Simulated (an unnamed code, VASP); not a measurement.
Ta: VASP beside the unnamed code

File INCAR:

```
PREC = Accurate ; ENCUT = 400
EDIFF = 1E-6 ; ISMEAR = -1
SIGMA = 0.1 ; LREAL = F
LASPH = T ; NELM = 200
ALGO = Normal ; ISIF = 2
LWAVE = F ; LCHARG = F
ISPIN = 2 ; MAGMOM = 3
LORBIT = 11 ; LMAXMIX = 4
GGA = PE ; NBANDS = 16
GGA_COMPAT = F
```

KPOINTS

```
regular mesh
0
Gamma
  1 1 1
```

File POSCAR:

```
Ta
1.0
    9.0000000000      0.0000000000      0.0000000000
    0.0000000000      9.1000000000      0.0000000000
    0.0000000000      0.0000000000      9.2000000000
Ta
1
Direct
    0.5000000000      0.5000000000      0.5000000000
```

Input for the unnamed code:

```yaml
crystal:
  lattice:
    - [9.0, 0, 0]
    - [0, 9.1, 0]
    - [0, 0, 9.2]
  atoms:
    - { symbol: Ta, position: [0.5, 0.5, 0.5], spin: 3.0 }
kpoints:
  mp_grid: { grid: [1, 1, 1], shift: [0, 0, 0] }
hamiltonian:
  xc: pbe
  pseudopotentials: { kind: paw }
magnetization:
  spin_polarized: true
scf:
  occupations: { method: fermi_dirac, width: 0.1 }
```

Alike in both runs: task single point; functional PBE; k mesh 1 × 1 × 1; occupations fermi-dirac, width 0.1 eV; collinear spin.

|  | VASP | unnamed code |
| --- | --- | --- |
| version | VASP 6.6.1 | unnamed-code development build ahead of 0.2.0 |
| potentials or method | VASP PAW PBE potentials, release 64 (Ta_pv), cutoff 400 eV | PAW (an earlier, plane waves, scalar-relativistic |

The unnamed code gave:

| Quantity | Value |
| --- | --- |
| net moment per atom (μB) | 3.00 |
| size of the moment on the site where the two differ most (μB) | 3.01 |

**Question.** Estimate VASP's values.

**Answer.** net moment per atom (μB): 3.01; size of the moment on the site where the two differ most (μB): 2.13.

Site moments also hang on the region over which each program counts them. The unnamed code's warnings: reached outside group, stability check not made.

Spin-orbit coupling is off throughout.
